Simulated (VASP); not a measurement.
Write the native input for VASP 6.6.1 that does the following.

```
Task                   : single point
Functional             : r2SCAN
Potentials or basis    : VASP PAW PBE potentials, release 64 (Ni_sv_GW, O)
Cutoff                 : 770 eV
k mesh                 : 12 × 12 × 12
Occupations            : gaussian, width 0.02 eV
Spin                   : no spin polarisation
Dipole correction      : no
Further INCAR settings : ALGO = Normal; EDIFF = 1e-06; NBANDS = 22
```

NiO2:

```
Ni O
1.0
     1.38688    0.80071    5.10115
    -1.38688    0.80071    5.10115
     0.00000   -1.60143    5.10115
Ni O
1 2
Direct
  0.00000 0.00000 0.00000
  0.60521 0.60521 0.60521
  0.39479 0.39479 0.39479
```

These files were run (other wordings do the same):

POSCAR

```
NiO2
1.0
    1.3868768575      0.8007137270      5.1011519625
   -1.3868768575      0.8007137270      5.1011519625
    0.0000000000     -1.6014274540      5.1011519625
Ni O
1 2
Direct
    0.0000000000      0.0000000000      0.0000000000
    0.6052080933      0.6052080933      0.6052080933
    0.3947919067      0.3947919067      0.3947919067
```

INCAR.step1

```
PREC     = Accurate       # precision mode
ENCUT    = 770            # plane-wave cutoff, eV
ISMEAR   = 0              # smearing method
SIGMA    = 0.02           # smearing width, eV
LREAL    = F              # projectors in reciprocal space
LASPH    = T              # aspherical terms in the spheres
NELM     = 120            # most SCF steps
NBANDS   = 22             # bands
GGA      = PE             # functional
ALGO     = Normal         # electronic algorithm
EDIFF    = 1E-5           # SCF threshold, eV
LWAVE    = T              # write WAVECAR
LCHARG   = F              # write CHGCAR
GGA_COMPAT= F
```

INCAR.step2

```
PREC     = Accurate       # precision mode
ENCUT    = 770            # plane-wave cutoff, eV
EDIFF    = 1E-6           # SCF threshold, eV
ISMEAR   = 0              # smearing method
SIGMA    = 0.02           # smearing width, eV
LREAL    = F              # projectors in reciprocal space
LASPH    = T              # aspherical terms in the spheres
NELM     = 120            # most SCF steps
ALGO     = Normal         # electronic algorithm
ISIF     = 2              # what is computed and relaxed
LWAVE    = F              # write WAVECAR
LCHARG   = F              # write CHGCAR
METAGGA  = R2SCAN         # meta-GGA
LMIXTAU  = T            
NBANDS   = 22             # bands
ISTART   = 1            
GGA_COMPAT= F
```

KPOINTS

```
regular mesh
0
Gamma
  12 12 12
```

Potentials or basis: VASP PAW PBE potentials, release 64 (Ni_sv_GW, O).

Launch:

```sh
$ cat potpaw_PBE.64/Ni_sv_GW/POTCAR potpaw_PBE.64/O/POTCAR > POTCAR
$ cp INCAR.step1 INCAR
$ mpirun -np 1 vasp_std > vasp.out
$ cp INCAR.step2 INCAR
$ mpirun -np 1 vasp_std > vasp.out
```

It gave:

- Pressure: 0.6 GPa
- Largest force: 0.059 eV/Å
- Band gap on the k mesh: 1.60 eV (least direct gap 1.81 eV)

Caveat: the PAW data sets were made with another functional, which shifts forces and pressure a little; the run has no spin polarisation.

Run time: 40 min on 1 thread of Intel(R) Xeon(R) Platinum 8259CL CPU @ 2.50GHz (Skylake/Cascade Lake), on a shared host, peak memory 0.57 GiB.
